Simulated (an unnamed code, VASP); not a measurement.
**Al4SbP3 in VASP and in the unnamed code**

```
P Al Sb
1.0
     3.93810    0.00000    0.00000
     0.00000    3.93810    0.00000
     0.00000    0.00000   11.11563
P Al Sb
3 4 1
Cartesian
  0.0000 0.0000 2.6098
  1.9690 1.9690 0.0000
  0.0000 0.0000 8.5058
  0.0000 1.9690 1.3033
  1.9690 0.0000 9.8123
  0.0000 1.9690 7.1962
  1.9690 0.0000 3.9194
  1.9690 1.9690 5.5578
```

Alike in both runs: task single point; functional PBE; k mesh 6 × 6 × 2; no spin polarisation.

|  | VASP | unnamed code |
| --- | --- | --- |
| version | VASP 6.6.1 | unnamed code |
| potentials or method | VASP PAW PBE potentials, release 64 (P, Al, Sb) | plane waves, PAW |
| plane-wave cutoff (eV) | 520 | 420 |
| occupations | gaussian, width 0.01 eV | fixed |
| valence electrons in the cell | 32 | 42 |

The unnamed code gave:

| Property | Result |
| --- | --- |
| gap on the k mesh at the Fermi level (eV) | 0.59 |
| pressure (GPa) | 5.1 |
| rms of the force components (eV/Å) | 0.024 |

Task: Which values does VASP return?

Result: gap on the k mesh at the Fermi level (eV): 0.59; pressure (GPa): 5.2; rms of the force components (eV/Å): 0.039.

VASP's potentials hold 32 valence electrons a cell and the unnamed code's 42, so a difference there can come from the potentials and not from the codes.

Neither program's run includes spin-orbit coupling.

Run times:

- unnamed code: 4.6 s of wall time on 2 threads of an Arm Neoverse V2, started by `dft run input.yaml --threads 2 --pin off --max-ram 3686MiB --backend cpu --events-out ev --progress --plain --runs-dir out`.

Each run was timed once on a host shared with other jobs, which can slow it. A run may also have computed things that aren't shown. The unnamed code was a development build.
